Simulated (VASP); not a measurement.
The system is HfO2, a slab with vacuum.

```
Hf O
1.0
     3.09594    0.00000    0.00000
    -1.54797    2.68116    0.00000
     0.00000    0.00000   29.68409
Hf O
1 2
Direct
  0.33333 0.66667 0.30319
  0.66667 0.33333 0.34204
  0.66667 0.33333 0.26435
```

Base run:

* Program: VASP 6.6.1
* Functional: PBE0
* Potentials or basis: VASP PAW PBE potentials, release 64 (Hf_pv, O)
* Cutoff: 520 eV
* k mesh: 6 × 6 × 1
* Occupations: gaussian, width 0.01 eV
* Spin: no spin polarisation

Its results: band gap on the k mesh 4.31 eV (least direct gap 4.48 eV); largest force 0.410 eV/Å.

Problem. The run is repeated on the same cell with these changes: functional from PBE0 to HSE06; further incar settings from ALGO = Normal; EDIFF = 1e-06; NBANDS = 18 to ALGO = Normal; EDIFF = 1e-07; NBANDS = 18. What comes out?

Solution. Band gap on the k mesh 3.54 eV (least direct gap 3.71 eV); largest force 0.411 eV/Å.

Caveats: the PAW data sets were made with another functional, which shifts forces and pressure a little; spin-orbit coupling is left out, which moves the levels of the heavy elements.

A k mesh can miss the band edges.

Wall time of the runs with 3 atoms in the input: HSE06 single point, 21 min on one MPI rank of Intel Xeon 6975P-C (Granite Rapids); PBE0 single point, 27 min on one MPI rank of Intel Xeon Platinum 8259CL (Skylake/Cascade Lake). The times give a sense of scale, and aren't a controlled comparison. The hosts were shared with other jobs, which can slow a run.
